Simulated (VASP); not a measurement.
# N (P6_3/mmc) in VASP: single point with PBEsol-based screened hybrid with 25 % exact exchange

Aim: the single point of N with PBEsol-based screened hybrid with 25 % exact exchange.

All numbers are computed with VASP 6.6.1; they aren't measurements. Logs are shortened: lines on timing, memory, paths and dates and some standing lists are left out, and cuts for length are marked.

## 1. The cell of the first run

Symmetry: P6_3/mmc, No. 194, hexagonal system. The conventional cell has a = 2.519 Å, b = 2.519 Å, c = 2.446 Å, α = 90.00°, β = 90.00°, γ = 120.00°. N (site symmetry -6m2) has 14 N at 1.90 to 2.52 Å within 2.6 Å.

## 2. Single point, PBEsol-based screened hybrid with 25 % exact exchange

POSCAR

```
N
1.0
    2.5194737900      0.0000000000      0.0000000000
   -1.2597368950      2.1819283063      0.0000000000
    0.0000000000      0.0000000000      2.4460020000
N
2
Direct
    0.3333333333      0.6666666667      0.7500000000
    0.6666666667      0.3333333333      0.2500000000
```

INCAR.step1

```
SYSTEM = N
PREC = Accurate
ENCUT = 1000
EDIFF = 1E-5
ISMEAR = -1
SIGMA = 0.05
LREAL = .False.
LASPH = .True.
NELM = 120
ALGO = Normal
ISIF = 2
LWAVE = .True.
LCHARG = .False.
GGA = PE
NBANDS = 12
GGA_COMPAT = .False.
```

INCAR.step2

```
SYSTEM = N
PREC = Accurate
ENCUT = 1000
EDIFF = 1E-6
ISMEAR = -1
SIGMA = 0.05
LREAL = .False.
LASPH = .True.
NELM = 120
ALGO = Normal
ISIF = 2
LWAVE = .False.
LCHARG = .False.
GGA = PS
LHFCALC = .True.
AEXX = 0.25
HFSCREEN = 0.207
PRECFOCK = Normal
ISTART = 1
NBANDS = 12
GGA_COMPAT = .False.
```

KPOINTS

```
Automatic mesh
0
Gamma
  6 6 6
  0 0 0
```

Potentials or basis: VASP PAW PBE potentials, release 64 (N_h).

Launch:

```bash
$ cat potpaw_PBE.64/N_h/POTCAR > POTCAR
$ cp INCAR.step1 INCAR
$ mpirun -np 1 vasp_std > vasp.out
$ cp INCAR.step2 INCAR
$ mpirun -np 1 vasp_std > vasp.out
```

OUTCAR:

```text
SYSTEM = N
   PREC = Accurate
   ENCUT = 1000
   EDIFF = 1E-6
   ISMEAR = -1
   LREAL = .False.
   LASPH = .True.
   NELM = 120
   ISIF = 2
   GGA = PS
   LHFCALC = .True.
   AEXX = 0.25
   HFSCREEN = 0.207
   PRECFOCK = Normal
   ISTART = 1

 ion  position               nearest neighbor table
   1  0.333  0.667  0.750-
   2  0.667  0.333  0.250-

  LATTYP: Found a hexagonal cell.
 ALAT       =     2.5194737900
 C/A-ratio  =     0.9708384385

  Lattice vectors:

 A1 = (   2.5194737900,   0.0000000000,   0.0000000000)
 A2 = (  -1.2597368950,   2.1819283063,   0.0000000000)
 A3 = (   0.0000000000,   0.0000000000,   2.4460020000)

Analysis of symmetry for initial positions (statically):
=====================================================================
 Subroutine PRICEL returns:
 Original cell was already a primitive cell.

 Routine SETGRP: Setting up the symmetry group for a
 hexagonal supercell.

 Subroutine GETGRP returns: Found 24 space group operations
 (whereof 12 operations were pure point group operations)
 out of a pool of 24 trial point group operations.

The static configuration has the point symmetry D_3d.
 The point group associated with its full space group is D_6h.

Analysis of symmetry for dynamics (positions and initial velocities):
=====================================================================
 Subroutine PRICEL returns:
 Original cell was already a primitive cell.

 Routine SETGRP: Setting up the symmetry group for a
 hexagonal supercell.

 Subroutine GETGRP returns: Found 24 space group operations
 (whereof 12 operations were pure point group operations)
 out of a pool of 24 trial point group operations.

The dynamic configuration has the point symmetry D_3d.
 The point group associated with its full space group is D_6h.

 Subroutine INISYM returns: Found 24 space group operations
 (whereof 12 operations are pure point group operations),
 and found     1 'primitive' translations

----------------------------------------------------------------------------------------

                                     Primitive cell

  volume of cell :      13.4464

  direct lattice vectors                    reciprocal lattice vectors
     2.519473790  0.000000000  0.000000000     0.396908277  0.229155100  0.000000000
    -1.259736895  2.181928306  0.000000000     0.000000000  0.458310201  0.000000000
     0.000000000  0.000000000  2.446002000     0.000000000  0.000000000  0.408830410
[... 95 lines left out ...]
   NELECT =      10.0000    total number of electrons
   NUPDOWN=      -1.0000    fix difference up-down
   EMIN   =  10.00;   EMAX   =-10.00  energy-range for DOS
   EFERMI =   0.00;   METHOD = LEGACY
   ISMEAR =    -1;   SIGMA  =   0.05  broadening in eV -4-tet -1-fermi 0-gaus
   EFERMI_NEDOS =   21; number of points for ismear=-14 and -15
   IALGO  =     38    algorithm
   IMIX   =      1    mixing-type and parameters
     AMIX     =   0.40;   BMIX     =  1.00
     AMIX_MAG =   1.60;   BMIX_MAG =  1.00
  volume/ion in A,a.u.               =       6.72        45.37
  Fermi-wavevector in a.u.,A,eV,Ry     =   1.483221  2.802881 29.932052  2.199944
  Thomas-Fermi vector in A             =   2.596909
   LORBIT       =      0    0 simple, 1 ext, 2 COOP (PROOUT), +10 PAW based schemes
   GGA     = PS    functional components
   LHFCALC =     T    Hartree Fock is set to
   PRECFOCK=normal    Normal, Fast or Accurate (Low or Medium for compatibility)
   ENCUT4O =  -1.0   cutoff for four orbital integrals eV
   NKREDX  =     1    reduce k-point grid by
   NKREDY  =     1    reduce k-point grid by
   NKREDZ  =     1    reduce k-point grid by
   AEXX    =    0.2500 exact exchange contribution
   HFSCREEN=    0.2070 screening length (either q_TF or 0.3 A-1)
   HFSCREENC=   0.2070 screening length for correlation (either q_TF or 0.3 A-1)
   ENCUTFOCK=  -1.0 apply spherical cutoff to Coloumb kernel
   IVDW    =     0    specifies the selected vdW correction
   LEPSILON=     F    determine dielectric tensor
   LRPA    =     F    only Hartree local field effects (RPA)
 non-spin polarized calculation
  energy-cutoff  :     1000.00
  volume of cell :       13.45
 maximum number of plane-waves:       985
 NGX is ok and might be reduce to    28

 number of electron      10.0000000 magnetization

 Free energy of the ion-electron system (eV)
  ---------------------------------------------------
  ext. energy  EPLUGINS =         0.00000000
  ---------------------------------------------------
  free energy    TOTEN  =       -12.74216470 eV

  energy without entropy =      -12.73746515  energy(sigma->0) =      -12.73981493

 E-fermi :   7.8524     XC(G=0): -10.8627

 val. band max:        7.8475314389   @ k =   0.1667   0.0000   0.3333
 cond. band min:       8.1329367122   @ k =   0.3333   0.3333   0.0000
 fundamental gap:      0.2854052733
 Fermi energy:         7.8524469618

 k-point     1 :       0.0000    0.0000    0.0000
  band No.  band energies     occupation
      1     -16.9435      2.00000
      2       1.0047      2.00000
      3       2.2321      2.00000
      4       4.9284      2.00000
      5       4.9284      2.00000
      6      11.4828      0.00000
      7      11.4828      0.00000
      8      15.4351      0.00000
      9      23.1070      0.00000
     10      26.7414      0.00000
     11      34.4577      0.00000
     12      34.4577      0.00000
[... 331 lines left out ...]
 k-point    24 :       0.3333    0.0000    0.5000
  band No.  band energies     occupation
      1      -9.0822      2.00000
      2      -9.0822      2.00000
      3       0.5859      2.00000
      4       0.5859      2.00000
      5       7.3144      1.99996
      6       7.3144      1.99996
      7      12.9222      0.00000
      8      12.9222      0.00000
      9      27.9788      0.00000
     10      27.9788      0.00000
     11      38.6642      0.00000
     12      38.6642      0.00000

 [... further k-points ...]
[... 5 lines left out ...]
  --------------------------------------------------------------------------------------
  -------------------------------------------------------------------------------------
  Total       -0.3137224     -0.3137224     -1.1621580      0.0000000      0.0000000      0.0000000
  in kB      -37.3808326    -37.3808326   -138.4741282      0.0000000      0.0000000      0.0000000
  external PRESSURE =     -71.0785978 kB  Pullay stress =       0.0000000 kB

 VOLUME and BASIS-vectors are now :
 -----------------------------------------------------------------------------
  energy-cutoff  :     1000.00
  volume of cell :       13.45
      direct lattice vectors                 reciprocal lattice vectors
     2.519473790  0.000000000  0.000000000     0.396908277  0.229155100  0.000000000
    -1.259736895  2.181928306  0.000000000     0.000000000  0.458310201  0.000000000
     0.000000000  0.000000000  2.446002000     0.000000000  0.000000000  0.408830410

 POSITION                                       TOTAL-FORCE (eV/Angst)
 -----------------------------------------------------------------------------------
     -0.00000      1.45462      1.83450        -0.000000      0.000000     -0.000000
      1.25974      0.72731      0.61150         0.000000     -0.000000      0.000000
 -----------------------------------------------------------------------------------
    total drift:                                0.000000      0.000000      0.000000

  FREE ENERGIE OF THE ION-ELECTRON SYSTEM (eV)
  ---------------------------------------------------
  free  energy   TOTEN  =       -12.7421647043 eV

  energy  without entropy=      -12.7374651479  energy(sigma->0) =      -12.73981493
```

It took 6.2 min on 1 thread of Intel Xeon 6975P-C (Granite Rapids), shared host; peak memory 0.26 GiB.

What came out:

| Item | Value |
| --- | --- |
| Free energy | -12.7422 eV |
| Pressure | -7.1 GPa |
| Band gap on the k mesh | zero (bands 5 and 6 overlap by 5.61 eV) |

Caveat: the k points lie up to 0.48 Å⁻¹ apart, too coarse for converged energies and pressures of a metal; the PAW data sets were made with another functional, which shifts forces and pressure a little.

The gap in the log of VASP goes by the Fermi energy; the results here count the filled bands.